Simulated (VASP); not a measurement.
Input of a VASP 6.6.1 run:

The input INCAR:

```
SYSTEM = Mg
ALGO     = Fast           ! electronic algorithm
EDIFF    = 1E-6           ! SCF threshold, eV
ENCUT    = 520            ! plane-wave cutoff, eV
GGA      = PS             ! functional
ISIF     = 2              ! what is computed and relaxed
ISMEAR   = 0              ! smearing method
LASPH    = .True.         ! aspherical terms in the spheres
LCHARG   = .False.        ! write CHGCAR
LREAL    = .False.        ! projectors in reciprocal space
LWAVE    = .False.        ! write WAVECAR
NBANDS   = 9              ! bands
NELM     = 80             ! most SCF steps
PREC     = Accurate       ! precision mode
SIGMA    = 0.1            ! smearing width, eV
```

The input KPOINTS:

```
k-points
0
Gamma
  18 18 10
  0 0 0
```

POSCAR

```
Mg
1.0
    2.6887126623      0.0000000000      0.0000000000
   -1.3443563312      2.3284934690      0.0000000000
    0.0000000000      0.0000000000      4.3436630933
Mg
2
Direct
    0.3333333333      0.6666666667      0.2500000000
    0.6666666667      0.3333333333      0.7500000000
```

Potentials or basis: VASP PAW PBE potentials, release 64 (Mg).

Launch:

```sh
$ cat potpaw_PBE.64/Mg/POTCAR > POTCAR
$ mpirun -np 1 vasp_std > vasp.out
```

(1) Estimate the band gap on the k mesh.

(2) What does it give for the pressure?

Results:

(1) zero (bands 2 and 3 overlap by 2.14 eV).

(2) 51.0 GPa.

Caveat: the cell stands under pressure; the PAW data sets were made with another functional, which shifts forces and pressure a little.

A run of the PBEsol single point behind this (2 atoms in its input) took 26 s of wall time on one MPI rank of Intel Xeon 8481C. The host was shared with other jobs, which can slow a run.
